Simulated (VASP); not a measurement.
Wanted: the native input for a VASP 6.6.1 run.

| Property | Result |
| --- | --- |
| Task | single point |
| Functional | PBE |
| Potentials or basis | VASP PAW PBE potentials, release 64 (Ga_d, S) |
| Cutoff | 400 eV |
| k mesh | 1 × 1 × 1 |
| Occupations | fermi-dirac, width 0.1896 eV |
| Spin | no spin polarisation |
| Dipole correction | no |
| Further INCAR settings | ALGO = Normal; EDIFF = 1e-06; NBANDS = 104; ISYM = 0 |

The structure of Ga2S3 lies in POSCAR:

```
Ga2S3
1.0
    7.5105930000      0.1511900000     -0.1505050000
    0.1511900000      8.1925690000     -0.1083130000
   -0.1505050000     -0.1083130000      8.3283640000
Ga S
8 12
Direct
    0.2811414205      0.6961697813      0.6300235469
    0.3219777848      0.2723998658      0.8918921787
    0.5317583750      0.1655389798      0.2922000429
    0.1919799630      0.1233832111      0.3921774973
    0.8746768564      0.4072719300      0.9194998063
    0.5516532354      0.4712608783      0.2083841736
    0.0821717468      0.6908955903      0.3378296425
    0.8063706684      0.4738465253      0.5202933681
   -0.0387923621      0.9994084636      0.9083746201
    0.4046133178      0.6655079539      0.3176379527
    0.2693050611      0.0742320008      0.1325327578
    0.7558228096      0.1742002853      0.9450639126
    0.4554542573      0.1794804275      0.5863738913
    0.8578919880      0.1837968190      0.3914009544
    0.9771000124      0.9136628666      0.5066688972
    0.1552555204      1.0379950962      0.7192352658
    0.8585331219      0.5847231594      0.1267941275
    0.4575258333      0.4962877004      0.9296904332
    0.0387730807      0.4283224832      0.7022019493
    0.5882063146      0.6392041059      0.6202086155
```

These files were run (other wordings do the same):

INCAR

```
PREC = Accurate ; ENCUT = 400
EDIFF = 1E-6 ; ISMEAR = -1
SIGMA = 0.1896 ; LREAL = F
LASPH = T ; NELM = 120
ALGO = Normal ; ISIF = 2
LWAVE = F ; LCHARG = F
GGA = PE ; NBANDS = 104
ISYM = 0 ; GGA_COMPAT = F
```

KPOINTS

```
Automatic mesh
0
Gamma
  1 1 1
```

Potentials or basis: VASP PAW PBE potentials, release 64 (Ga_d, S).

Command:

```sh
$ cat potpaw_PBE.64/Ga_d/POTCAR potpaw_PBE.64/S/POTCAR > POTCAR
$ mpirun -np 1 vasp_gam > vasp.out
```

It gave:

```json
{"Pressure": "1.0 GPa", "Largest force": "2.933 eV/Å"}
```

Caveat: the k points lie up to 0.84 Å⁻¹ apart, too coarse for converged energies, forces and pressures; the atoms stand as in a frame of molecular dynamics.

Wall time 100 s on 1 thread of Intel Xeon 8481C, on a shared host, peak memory 0.35 GiB.
